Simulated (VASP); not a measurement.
# PbSeS in VASP: notebook

The runs below take PbSeS through single point, with LDA, PBE, r2SCAN.

All numbers are computed with VASP 6.6.1; they aren't measurements. Logs are shortened: lines on timing, memory, paths and dates and some standing lists are left out, and cuts for length are marked.

## Step 1: The cell of the first run

The cell holds a slab with vacuum, 3 atoms: a = 3.894 Å, b = 3.894 Å, c = 30.132 Å, α = 90.00°, β = 90.00°, γ = 120.00°.

## Step 2: Single point, LDA

INCAR

```
SYSTEM = PbSeS
PREC = Accurate ; ENCUT = 520
EDIFF = 1E-6 ; ISMEAR = 0
SIGMA = 0.01 ; LREAL = .FALSE.
LASPH = .TRUE. ; NELM = 60
ALGO = Normal ; ISIF = 2
LWAVE = .FALSE. ; LCHARG = .FALSE.
LDIPOL = .TRUE. ; IDIPOL = 3
DIPOL = 0.5 0.5 0.299 ; GGA = CA
NBANDS = 20
```

KPOINTS

```
Automatic mesh
0
G
  12 12 1
  0 0 0
```

POSCAR

```
PbSeS
1.0
    3.8939893738      0.0000000000      0.0000000000
   -1.9469946869      3.3722937198      0.0000000000
    0.0000000000      0.0000000000     30.1315814032
Pb S Se
1 1 1
Direct
    0.0000000000      0.0000000000      0.3004200915
    0.3333333333      0.6666666667      0.3505144933
    0.6666666667      0.3333333333      0.2451352112
```

Potentials or basis: VASP PAW LDA potentials, release 64 (Pb_d, S, Se).

The run is started by

```bash
cat potpaw_LDA.64/Pb_d/POTCAR potpaw_LDA.64/S/POTCAR potpaw_LDA.64/Se/POTCAR > POTCAR
mpirun -np 1 vasp_std > vasp.out
```

OUTCAR:

```text
SYSTEM = PbSeS
   PREC = Accurate
   ENCUT = 520
   EDIFF = 1E-6
   ISMEAR = 0
   LREAL = .FALSE.
   LASPH = .TRUE.
   NELM = 60
   ISIF = 2
   GGA = CA

 ion  position               nearest neighbor table
   1  0.000  0.000  0.300-   2 2.71   2 2.71   2 2.71   3 2.80   3 2.80   3 2.80
   2  0.333  0.667  0.351-   1 2.71   1 2.71   1 2.71
   3  0.667  0.333  0.245-   1 2.80   1 2.80   1 2.80

  LATTYP: Found a hexagonal cell.
 ALAT       =     3.8939893738
 C/A-ratio  =     7.7379721696

  Lattice vectors:

 A1 = (   3.8939893738,   0.0000000000,   0.0000000000)
 A2 = (  -1.9469946869,   3.3722937198,   0.0000000000)
 A3 = (   0.0000000000,   0.0000000000,  30.1315814032)

Analysis of symmetry for initial positions (statically):
=====================================================================
 Subroutine PRICEL returns:
 Original cell was already a primitive cell.

 Routine SETGRP: Setting up the symmetry group for a
 hexagonal supercell.

 Subroutine GETGRP returns: Found  6 space group operations
 (whereof  6 operations were pure point group operations)
 out of a pool of 24 trial point group operations.

The static configuration has the point symmetry C_3v.

Analysis of symmetry for dynamics (positions and initial velocities):
=====================================================================
 Subroutine PRICEL returns:
 Original cell was already a primitive cell.

 Routine SETGRP: Setting up the symmetry group for a
 hexagonal supercell.

 Subroutine GETGRP returns: Found  6 space group operations
 (whereof  6 operations were pure point group operations)
 out of a pool of 24 trial point group operations.

The dynamic configuration has the point symmetry C_3v.

 Subroutine INISYM returns: Found  6 space group operations
 (whereof  6 operations are pure point group operations),
 and found     1 'primitive' translations

----------------------------------------------------------------------------------------

                                     Primitive cell

  volume of cell :     395.6782

  direct lattice vectors                    reciprocal lattice vectors
     3.893989374  0.000000000  0.000000000     0.256806042  0.148267038  0.000000000
    -1.946994687  3.372293720  0.000000000     0.000000000  0.296534075  0.000000000
     0.000000000  0.000000000 30.131581403     0.000000000  0.000000000  0.033187770

  length of vectors
     3.893989374  3.893989374 30.131581403     0.296534075  0.296534075  0.033187770

  position of ions in fractional coordinates (direct lattice)
     0.000000000  0.000000000  0.300420092
     0.333333333  0.666666667  0.350514493
     0.666666667  0.333333333  0.245135211

  ion indices of the primitive-cell ions
   primitive index   ion index
                 1           1
                 2           2
                 3           3

----------------------------------------------------------------------------------------

 KPOINTS: Automatic mesh

Automatic generation of k-mesh.
 Grid dimensions read from file:
 generate k-points for:   12   12    1

 Generating k-lattice:

  Cartesian coordinates                     Fractional coordinates (reciprocal lattice)
     0.021400504  0.012355586  0.000000000     0.083333333  0.000000000  0.000000000
     0.000000000  0.024711173  0.000000000     0.000000000  0.083333333  0.000000000
     0.000000000  0.000000000  0.033187770     0.000000000  0.000000000  1.000000000

  Length of vectors
     0.024711173  0.024711173  0.033187770

  Shift w.r.t. Gamma in fractional coordinates (k-lattice)
     0.000000000  0.000000000  0.000000000

 Subroutine IBZKPT returns following result:
 ===========================================

 Found     19 irreducible k-points:

 Following reciprocal coordinates:
            Coordinates               Weight
  0.000000  0.000000  0.000000      1.000000
  0.083333 -0.000000  0.000000      6.000000
  0.166667  0.000000  0.000000      6.000000
  0.250000  0.000000  0.000000      6.000000
  0.333333  0.000000  0.000000      6.000000
  0.416667 -0.000000  0.000000      6.000000
[... 11 lines left out ...]
  0.333333  0.250000  0.000000     12.000000
  0.333333  0.333333  0.000000      2.000000
   k-points           NKPTS =     19   k-points in BZ     NKDIM =     19   number of bands    NBANDS=     20
   number of dos      NEDOS =    301   number of ions     NIONS =      3
   total plane-waves  NPLWV = 201600
   dimension x,y,z NGX =    30 NGY =   30 NGZ =  224
   dimension x,y,z NGXF=    60 NGYF=   60 NGZF=  448
   ions per type =               1   1   1
   NGX,Y,Z   is equivalent  to a cutoff of  12.81, 12.81, 12.36 a.u.
   NGXF,Y,Z  is equivalent  to a cutoff of  25.62, 25.62, 24.72 a.u.
 SYSTEM =  PbSeS
   PREC   = accura    normal or accurate (medium, high low for compatibility)
   ISTART =      0    job   : 0-new  1-cont  2-samecut
   ICHARG =      2    charge: 1-file 2-atom 10-const
   ISPIN  =      1    spin polarized calculation?
   LNONCOLLINEAR =      F non collinear calculations
   LSORBIT =      F    spin-orbit coupling
   LASPH  =      T    aspherical Exc in radial PAW
   ENCUT  =  520.0 eV  38.22 Ry    6.18 a.u.   7.24  7.24 56.02*2*pi/ulx,y,z
   NELM   =     60;   NELMIN=  2; NELMDL= -5     # of ELM steps
   EDIFF  = 0.1E-05   stopping-criterion for ELM
   LREAL  =      F    real-space projection
   EDIFFG = 0.1E-04   stopping-criterion for IOM
   NSW    =      0    number of steps for IOM
   IBRION =     -1    ionic relax: 0-MD 1-quasi-New 2-CG
   NFREE  =      0    steps in history (QN), initial steepest desc. (CG)
   ISIF   =      2    stress and relaxation
   ISYM   =      2    0-nonsym 1-usesym 2-fastsym
   POTIM  = 0.5000    time-step for ionic-motion
   TEBEG  =    0.0;   TEEND  =   0.0 temperature during run
   PSTRESS=    0.0 pullay stress
   NELECT =      26.0000    total number of electrons
   NUPDOWN=      -1.0000    fix difference up-down
   EMIN   =  10.00;   EMAX   =-10.00  energy-range for DOS
   EFERMI =   0.00;   METHOD = LEGACY
   ISMEAR =     0;   SIGMA  =   0.01  broadening in eV -4-tet -1-fermi 0-gaus
   EFERMI_NEDOS =   21; number of points for ismear=-14 and -15
   IALGO  =     38    algorithm
   IMIX   =      4    mixing-type and parameters
     AMIX     =   0.40;   BMIX     =  1.00
     AMIX_MAG =   1.60;   BMIX_MAG =  1.00
  volume/ion in A,a.u.               =     131.89       890.06
  Fermi-wavevector in a.u.,A,eV,Ry     =   0.660620  1.248391  5.937844  0.436419
  Thomas-Fermi vector in A             =   1.733125
   LORBIT       =      0    0 simple, 1 ext, 2 COOP (PROOUT), +10 PAW based schemes
   GGA     = CA    functional components
   LHFCALC =     F    Hartree Fock is set to
   AEXX    =    0.0000 exact exchange contribution
   IVDW    =     0    specifies the selected vdW correction
   LEPSILON=     F    determine dielectric tensor
   LRPA    =     F    only Hartree local field effects (RPA)
 non-spin polarized calculation
 Gauss-broadening in eV      SIGMA  =   0.01
  energy-cutoff  :      520.00
  volume of cell :      395.68
 maximum number of plane-waves:     10715
 NGX is ok and might be reduce to    30
   NGX = 15   NGY = 15   NGZ =113

 dipolmoment           0.000000      0.000000     -0.009681 electrons x Angstroem

 number of electron      25.9999997 magnetization

 dipolmoment           0.000000      0.000000      0.023056 electrons x Angstroem

 Free energy of the ion-electron system (eV)
  ---------------------------------------------------
  ext. energy  EPLUGINS =         0.00000000
  ---------------------------------------------------
  free energy    TOTEN  =       -12.83116479 eV

  energy without entropy =      -12.83116479  energy(sigma->0) =      -12.83116479

 E-fermi :  -4.3359     XC(G=0):  -2.3040

 val. band max:       -4.4088248794   @ k =   0.0000   0.0000   0.0000
 cond. band min:      -4.1927367506   @ k =   0.5000   0.0000   0.0000
 fundamental gap:      0.2160881287
 Fermi energy:        -4.3359257547

 k-point     1 :       0.0000    0.0000    0.0000
  band No.  band energies     occupation
      1     -20.8304      2.00000
      2     -20.8304      2.00000
      3     -20.7703      2.00000
      4     -20.7240      2.00000
      5     -20.7240      2.00000
      6     -17.8183      2.00000
[... 12 lines left out ...]
     19       1.7401      0.00000
     20       2.0217      0.00000

 k-point     2 :       0.0833   -0.0000    0.0000
  band No.  band energies     occupation
      1     -20.8420      2.00000
      2     -20.8243      2.00000
      3     -20.7650      2.00000
      4     -20.7296      2.00000
      5     -20.7236      2.00000
      6     -17.7505      2.00000
[... 12 lines left out ...]
     19       1.8578      0.00000
     20       2.1271      0.00000

 k-point     3 :       0.1667    0.0000    0.0000
  band No.  band energies     occupation
      1     -20.8767      2.00000
      2     -20.8094      2.00000
      3     -20.7537      2.00000
      4     -20.7384      2.00000
      5     -20.7211      2.00000
      6     -17.5498      2.00000
[... 12 lines left out ...]
     19       2.1469      0.00000
     20       2.4221      0.00000

 k-point     4 :       0.2500    0.0000    0.0000
  band No.  band energies     occupation
      1     -20.9267      2.00000
      2     -20.7942      2.00000
      3     -20.7617      2.00000
      4     -20.7232      2.00000
      5     -20.7120      2.00000
      6     -17.2282      2.00000
[... 314 lines left out ...]
 k-point    18 :       0.3333    0.2500    0.0000
  band No.  band energies     occupation
      1     -20.9558      2.00000
      2     -20.8673      2.00000
      3     -20.7460      2.00000
      4     -20.7105      2.00000
      5     -20.6856      2.00000
      6     -15.9595      2.00000
[... 12 lines left out ...]
     19       3.9009      0.00000
     20       4.2136      0.00000

 k-point    19 :       0.3333    0.3333    0.0000
  band No.  band energies     occupation
      1     -20.9176      2.00000
      2     -20.9109      2.00000
      3     -20.7262      2.00000
      4     -20.7242      2.00000
      5     -20.6900      2.00000
      6     -15.8233      2.00000
[... 12 lines left out ...]
     19       3.9429      0.00000
     20       4.1479      0.00000

------------------------ aborting loop because EDIFF is reached ----------------------------------------

 vacuum level on the upper side and lower side of the slab       (xc-potential included)         0.150        -0.162

  FORCE on cell =-STRESS in cart. coord.  units (eV):
  Direction    XX          YY          ZZ          XY          YZ          ZX
  --------------------------------------------------------------------------------------
  -------------------------------------------------------------------------------------
  Total       -1.3328795     -1.3328795     -0.6236436      0.0000000     -0.0000000      0.0000000
  in kB       -5.3970866     -5.3970866     -2.5252535      0.0000000     -0.0000000      0.0000000
  external PRESSURE =      -4.4398089 kB  Pullay stress =       0.0000000 kB

 VOLUME and BASIS-vectors are now :
 -----------------------------------------------------------------------------
  energy-cutoff  :      520.00
  volume of cell :      395.68
      direct lattice vectors                 reciprocal lattice vectors
     3.893989374  0.000000000  0.000000000     0.256806042  0.148267038  0.000000000
    -1.946994687  3.372293720  0.000000000     0.000000000  0.296534075  0.000000000
     0.000000000  0.000000000 30.131581403     0.000000000  0.000000000  0.033187770

 POSITION                                       TOTAL-FORCE (eV/Angst)
 -----------------------------------------------------------------------------------
      0.00000      0.00000      9.05213         0.000000     -0.000000     -0.002932
     -0.00000      2.24820     10.56156        -0.000000     -0.000000     -0.187640
      1.94699      1.12410      7.38631        -0.000000      0.000000      0.190573
 -----------------------------------------------------------------------------------
    total drift:                                0.000000     -0.000000     -0.000139

  FREE ENERGIE OF THE ION-ELECTRON SYSTEM (eV)
  ---------------------------------------------------
  free  energy   TOTEN  =       -12.8311647924 eV

  energy  without entropy=      -12.8311647924  energy(sigma->0) =      -12.83116479

 vacuum level on the upper side and lower side of the slab         2.167         1.850
```

Run time: 6.2 min. Hardware: 1 thread of Intel Xeon 8259CL, shared host; peak memory 0.48 GiB.

What came out:

- Free energy: -12.8312 eV
- Largest force: 0.191 eV/Å
- Band gap on the k mesh: 0.22 eV (least direct gap 0.54 eV)

Forces on the atoms (eV/Å):
```
Pb   0.000  0.000 -0.003
S    0.000  0.000 -0.188
Se   0.000  0.000  0.191
```

Caveat: spin-orbit coupling is left out, which moves the levels of the heavy elements.

## Step 3: Single point, PBE

This run uses another cell than the first one.

INCAR

```
PREC = Accurate ; ENCUT = 520
EDIFF = 1E-6 ; ISMEAR = -1
SIGMA = 0.02 ; LREAL = F
LASPH = T ; NELM = 80
ALGO = Normal ; ISIF = 2
LWAVE = F ; LCHARG = F
LDIPOL = T ; IDIPOL = 3
DIPOL = 0.5 0.5 0.299 ; GGA = PE
NBANDS = 20
```

KPOINTS

```
Automatic mesh
0
Gamma
  12 12 1
```

POSCAR

```
PbSeS
1.0
    3.9320808108      0.0000000000      0.0000000000
   -1.9660404054      3.4052818718      0.0000000000
    0.0000000000      0.0000000000     30.1315814032
Pb S Se
1 1 1
Direct
    0.0000000000      0.0000000000      0.3004956753
    0.3333333333      0.6666666667      0.3511230918
    0.6666666667      0.3333333333      0.2444510289
```

Potentials or basis: VASP PAW PBE potentials, release 64 (Pb_d, S, Se).

The run is started by

```bash
cat potpaw_PBE.64/Pb_d/POTCAR potpaw_PBE.64/S/POTCAR potpaw_PBE.64/Se/POTCAR > POTCAR
mpirun -np 1 vasp_std > vasp.out
```

Run time: 7 min. Hardware: 1 thread of Intel Xeon 8259CL, shared host; peak memory 0.58 GiB.

Results (log left out):

| Property | Result |
| --- | --- |
| Free energy | -11.0999 eV |
| Largest force | 0.010 eV/Å |
| Band gap on the k mesh | 0.24 eV (least direct gap 0.56 eV) |

Forces in eV/Å, atoms in the order of the input:
```
Pb   0.000  0.000  0.008
S    0.000  0.000  0.002
Se   0.000  0.000 -0.010
```

Levels at points of the mesh, in eV from the valence-band top:
| k point | band 9 | band 10 | band 11 | band 12 | band 13 | band 14 | band 15 | band 16 | band 17 | band 18 |
| --- | --- | --- | --- | --- | --- | --- | --- | --- | --- | --- |
| (0.00, 0.00, 0.00) | -1.05 | -0.82 | -0.82 | 0.00 | 0.00 | 0.68 | 3.15 | 4.82 | 4.82 | 5.67 |
| (0.50, 0.00, 0.00) | -3.88 | -2.10 | -2.08 | -0.62 | -0.32 | 0.24 | 4.08 | 5.55 | 5.75 | 6.27 |

Caveat: spin-orbit coupling is left out, which moves the levels of the heavy elements.

## Step 4: Single point, r2SCAN

POSCAR

```
PbSeS
1.0
    3.8939893738      0.0000000000      0.0000000000
   -1.9469946869      3.3722937198      0.0000000000
    0.0000000000      0.0000000000     30.1315814032
Pb S Se
1 1 1
Direct
    0.0000000000      0.0000000000      0.3004200915
    0.3333333333      0.6666666667      0.3505144933
    0.6666666667      0.3333333333      0.2451352112
```

INCAR.step1

```
PREC = Accurate
ENCUT = 520
ISMEAR = -1
SIGMA = 0.02
LREAL = False
LASPH = True
NELM = 100
LDIPOL = True
IDIPOL = 3
DIPOL = 0.5 0.5 0.299
NBANDS = 20
GGA = PE
ALGO = Normal
EDIFF = 1E-4
LWAVE = True
LCHARG = False
```

INCAR.step2

```
PREC = Accurate
ENCUT = 520
EDIFF = 1E-7
ISMEAR = -1
SIGMA = 0.02
LREAL = False
LASPH = True
NELM = 100
ALGO = Normal
ISIF = 2
LWAVE = False
LCHARG = False
LDIPOL = True
IDIPOL = 3
DIPOL = 0.5 0.5 0.299
METAGGA = R2SCAN
LMIXTAU = True
NBANDS = 20
ISTART = 1
```

KPOINTS is that of step 3.

The run is started by

```bash
cat potpaw_PBE.64/Pb_d/POTCAR potpaw_PBE.64/S/POTCAR potpaw_PBE.64/Se/POTCAR > POTCAR
cp INCAR.step1 INCAR
mpirun -np 1 vasp_std > vasp.out
cp INCAR.step2 INCAR
mpirun -np 1 vasp_std > vasp.out
```

Run time: 49 min. Hardware: 1 thread of Intel Xeon 8259CL, shared host; peak memory 0.64 GiB.

Results (log left out):

* Free energy: -78.7558 eV
* Largest force: 0.015 eV/Å
* Band gap on the k mesh: 0.45 eV (least direct gap 0.78 eV)

Forces on the atoms (eV/Å):
```
Pb   0.000  0.000  0.006
S    0.000  0.000  0.010
Se   0.000  0.000 -0.015
```

Levels at points of the mesh, in eV from the valence-band top:
| k point | band 9 | band 10 | band 11 | band 12 | band 13 | band 14 | band 15 | band 16 | band 17 | band 18 |
| --- | --- | --- | --- | --- | --- | --- | --- | --- | --- | --- |
| (0.00, 0.00, 0.00) | -1.13 | -0.88 | -0.88 | 0.00 | 0.00 | 1.01 | 3.70 | 5.28 | 5.28 | 6.32 |
| (0.50, 0.00, 0.00) | -4.12 | -2.26 | -2.19 | -0.64 | -0.33 | 0.45 | 4.61 | 6.14 | 6.33 | 6.80 |

Caveat: the PAW data sets were made with another functional, which shifts forces and pressure a little; spin-orbit coupling is left out, which moves the levels of the heavy elements.

## Step 5: The runs side by side

```tsv
level	potentials or basis	cell	smearing	gap on the mesh (eV)	largest force (eV/Å)
LDA	VASP PAW LDA potentials, release 64 (Pb_d, S, Se)	a = 3.894, b = 3.894, c = 30.132 Å, angles 90.0, 90.0, 120.0°, 3 atoms, atomic positions A	gaussian 0.01 eV	0.22	0.19
PBE	VASP PAW PBE potentials, release 64 (Pb_d, S, Se)	a = 3.932, b = 3.932, c = 30.132 Å, angles 90.0, 90.0, 120.0°, 3 atoms, atomic positions B	fermi-dirac 0.02 eV	0.24	0.01
r2SCAN	VASP PAW PBE potentials, release 64 (Pb_d, S, Se)	a = 3.894, b = 3.894, c = 30.132 Å, angles 90.0, 90.0, 120.0°, 3 atoms, atomic positions A	fermi-dirac 0.02 eV	0.45	0.02
```

Alike in all rows: task single point; no spin polarisation; k mesh 12 × 12 × 1; cutoff (eV) 520.

Caveats: spin-orbit coupling is left out, which moves the levels of the heavy elements; the PAW data sets were made with another functional, which shifts forces and pressure a little (at least some runs).

Total energies depend on the potentials used, so only differences within one code and one set of settings carry meaning.
